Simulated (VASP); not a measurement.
Write the native input for VASP 6.6.1 that does the following.

| Quantity | Value |
| --- | --- |
| Task | single point |
| Functional | LDA |
| Potentials or basis | VASP PAW LDA potentials, release 64 (Ca_sv) |
| Cutoff | 500 eV |
| k mesh | 9 × 9 × 9 |
| Occupations | fermi-dirac, width 0.1 eV |
| Spin | non-collinear spin, zero start, spin-orbit coupling |
| Starting moments | [[0.0, 0.0, 0.0]] μB |
| Dipole correction | no |
| Further INCAR settings | ALGO = Normal; EDIFF = 1e-06; NBANDS = 21 |

The structure of Ca lies in POSCAR:

```
Ca
1.0
    3.3690013122      0.0000000000      0.0000000000
    0.0000000000      3.3690013122      0.0000000000
    0.0000000000      0.0000000000      3.3690013122
Ca
1
Direct
    0.0000000000      0.0000000000      0.0000000000
```

This isn't the form of Ca at room conditions, which is fcc.

The input as run:

INCAR

```
PREC = Accurate
ENCUT = 500
EDIFF = 1E-6
ISMEAR = -1
SIGMA = 0.1
LREAL = F
LASPH = T
NELM = 200
ALGO = Normal
ISIF = 2
LWAVE = F
LCHARG = F
MAGMOM = 0 0 0
LORBIT = 11
LSORBIT = T
GGA_COMPAT = F
LORBMOM = T
NBANDS = 21
```

KPOINTS

```
Automatic mesh
0
Gamma
  9 9 9
```

Potentials or basis: VASP PAW LDA potentials, release 64 (Ca_sv).

Launch:

```bash
$ cat potpaw_LDA.64/Ca_sv/POTCAR > POTCAR
$ mpirun -np 1 vasp_ncl > vasp.out
```

It gave:

```
Pressure                                              : 0.0 GPa
Net moment                                            : 0.00 μB per cell
Valence electrons inside the program's atomic spheres : Ca 8.14
```

Wall time 35 s on 1 thread of Intel(R) Xeon(R) Processor (Emerald Rapids), with other jobs on the host, peak memory 0.22 GiB.
